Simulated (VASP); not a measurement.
A run of VASP 6.6.1 is set up as follows.

Contents of INCAR:

```
SYSTEM = MnS
PREC = Accurate
ENCUT = 500
EDIFF = 1E-7
ISMEAR = 0
SIGMA = 0.1
LREAL = .FALSE.
LASPH = .TRUE.
NELM = 120
ALGO = Normal
ISIF = 3
LWAVE = .FALSE.
LCHARG = .FALSE.
GGA = PE
IBRION = 2
NSW = 100
EDIFFG = -0.05
GGA_COMPAT = .FALSE.
NELMIN = 4
```

KPOINTS

```
Automatic mesh
0
G
  6 6 6
  0 0 0
```

The input POSCAR:

```
MnS
1.0
    0.0000000000      2.6045000000      2.6045000000
    2.6045000000      0.0000000000      2.6045000000
    2.6045000000      2.6045000000      0.0000000000
Mn S
1 1
Direct
    0.0000000000      0.0000000000      0.0000000000
    0.5000000000      0.5000000000      0.5000000000
```

Potentials or basis: VASP PAW PBE potentials, release 64 (Mn_pv, S).

Launch:

```bash
$ cat potpaw_PBE.64/Mn_pv/POTCAR potpaw_PBE.64/S/POTCAR > POTCAR
$ mpirun -np 1 vasp_std > vasp.out
```

Q: Estimate the relaxed cell.

A: a = 3.320 Å, b = 3.320 Å, c = 3.320 Å, α = 60.00°, β = 60.00°, γ = 60.00°.

Q: Estimate the relaxed volume.

A: 12.94 Å³/atom.

Final structure:
```
Mn S
1.0
     0.00000    2.34767    2.34767
     2.34767    0.00000    2.34767
     2.34767    2.34767    0.00000
Mn S
1 1
Direct
  0.00000 0.00000 0.00000
  0.50000 0.50000 0.50000
```

Caveat: the volume moved by over 15 % at a fixed basis, so the end points are rough; an odd number of electrons without spin polarisation forces a metal; a magnetic or distorted state may lie lower; the run has no spin polarisation; semilocal functionals often make such compounds metallic where correlation or magnetic order opens a gap, which also shifts bond lengths. Spin polarisation is off, so any magnetic state and its effect on volume and gap are missing.

Time and hardware: the PBE cell relaxation behind this (2 atoms in its input) took 28 s (wall time) on one MPI rank of Intel Xeon 8481C. The host was shared with other jobs, which can slow a run.
